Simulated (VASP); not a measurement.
**Al2BAs3: relaxation of cell and atoms with PBE**

The system is Al2BAs3.

```
Al B As
1.0
    -1.86772    1.86772    7.92405
     1.86772   -1.86772    7.92405
     1.86772    1.86772   -7.92405
Al B As
2 1 3
Direct
  0.83333 0.83333 0.00000
  0.16667 0.16667 0.00000
  0.50000 0.50000 0.00000
  0.58333 0.08333 0.50000
  0.25000 0.75000 0.50000
  0.91667 0.41667 0.50000
```

```json
{
  "Program": "VASP 6.6.1",
  "Task": "relaxation of cell and atoms",
  "Functional": "PBE",
  "Potentials or basis": "VASP PAW PBE potentials, release 64 (Al, B, As)",
  "Cutoff": "600 eV",
  "k mesh": "6 × 6 × 6",
  "Occupations": "gaussian, width 0.1 eV",
  "Spin": "no spin polarisation",
  "Dipole correction": "no",
  "Further INCAR settings": "ALGO = Normal; EDIFF = 1e-06; IBRION = 2; EDIFFG = -0.04; NSW = 90; ISIF = 3"
}
```

| Quantity | Value |
| --- | --- |
| Relaxed volume | 20.18 Å³/atom |
| Relaxed cell | a = 8.776 Å, b = 8.776 Å, c = 8.776 Å, α = 154.94°, β = 154.94°, γ = 35.74° |
| Space group after relaxing (to 0.1 Å) | I-4m2 (No. 119) |
| Energy gained by relaxing | 206.9 meV/atom |
| Ionic steps | 8 |
| Pressure after relaxing | 0.0 GPa |
| Largest force after relaxing | 0.037 eV/Å |
| Band gap on the k mesh | 0.82 eV |

Forces on the atoms (eV/Å):
```
Al   0.000  0.000 -0.037
Al   0.000  0.000  0.037
B    0.000  0.000  0.000
As   0.000  0.000  0.002
As   0.000  0.000  0.000
As   0.000  0.000 -0.002
```

Stress tensor (GPa, compression positive):
```
-0.03  0.00  0.00
 0.00 -0.03  0.00
 0.00  0.00  0.16
```

The path:
```tsv
step	energy change (eV)	largest force (eV/Å)	pressure (GPa)	volume (Å³)
1	0.0000	3.5683	12.27	110.57
2	-0.8030	0.9801	-6.23	134.72
3	-0.9565	0.9702	-2.40	126.88
4	-1.1437	0.6282	-1.21	123.86
5	-1.2225	0.3577	0.52	120.52
6	-1.2400	0.0752	-0.13	121.39
7	-1.2400	0.0718	-0.13	121.39
8	-1.2414	0.0368	0.03	121.11
```

Final structure:
```xyz
6
Lattice="-1.9039 1.9039 8.3524 1.9039 -1.9039 8.3524 1.9039 1.9039 -8.3524" Properties=species:S:1:pos:R:3 pbc="T T T"
Al    0.0000    0.0000   14.0373
Al    0.0000    0.0000    2.6675
B     0.0000    0.0000    8.3524
As    0.0000    1.9039    1.1385
As    1.9039    0.0000    4.1762
As    0.0000    1.9039    7.2139
```

Levels at points of the mesh, in eV from the valence-band top:
```tsv
k point	band 10	band 11	band 12	band 13	band 14	band 15
(0.00, 0.00, 0.00)	-0.31	0.00	0.00	0.82	0.98	2.14
(0.50, 0.00, 0.00)	-1.39	-0.78	-0.73	1.06	2.65	3.48
(0.50, 0.50, 0.00)	-3.51	-2.91	-2.77	1.04	1.67	2.63
(0.50, 0.50, 0.50)	-1.27	-0.56	-0.56	0.84	1.23	2.31
```

Run time: 20 min on 1 thread of Intel(R) Xeon(R) Platinum 8259CL CPU @ 2.50GHz (Skylake/Cascade Lake), with other jobs on the host, peak memory 0.78 GiB.

A k mesh can miss the band edges.
